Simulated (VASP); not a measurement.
A run of VASP 6.6.1:

Contents of INCAR:

```
PREC     = Accurate       # precision mode
ENCUT    = 520            # plane-wave cutoff, eV
EDIFF    = 1E-6           # SCF threshold, eV
ISMEAR   = 0              # smearing method
SIGMA    = 0.1            # smearing width, eV
LREAL    = False          # projectors in reciprocal space
LASPH    = True           # aspherical terms in the spheres
NELM     = 60             # most SCF steps
ALGO     = Normal         # electronic algorithm
ISIF     = 2              # what is computed and relaxed
LWAVE    = False          # write WAVECAR
LCHARG   = False          # write CHGCAR
GGA      = PS             # functional
NBANDS   = 32             # bands
```

The input KPOINTS:

```
regular mesh
0
Gamma
  6 6 6
```

File POSCAR:

```
VN2
1.0
   -2.1920233894      2.1991763020      2.4806609728
    2.1557280436     -2.2182887917      2.4658272371
    2.1603039889      2.1865693912     -2.4971605363
V N
2 4
Direct
    0.2165747823      0.2259589149     -0.0436031230
    0.7353071408      0.7427617919     -0.0219732830
    0.1090856213      0.6117064723      0.7149910223
    0.6278490866      0.8840616273      0.4931152238
    0.8668584183      0.3589550303      0.2489834125
    0.3663228169      0.1069604857      0.4991519374
```

Potentials or basis: VASP PAW PBE potentials, release 64 (V_sv, N).

Command:

```sh
$ cat potpaw_PBE.64/V_sv/POTCAR potpaw_PBE.64/N/POTCAR > POTCAR
$ mpirun -np 1 vasp_std > vasp.out
```

Hardware: 1 thread of AMD EPYC 9R45 96-Core Processor (Zen 5), on a shared host.

Question: Estimate the wall time of this run.

Answer: Wall time 120 s on 1 thread of AMD EPYC 9R45 96-Core Processor (Zen 5), with other jobs on the host, peak memory 0.23 GiB. Counts: scf iterations 16, k points 112.
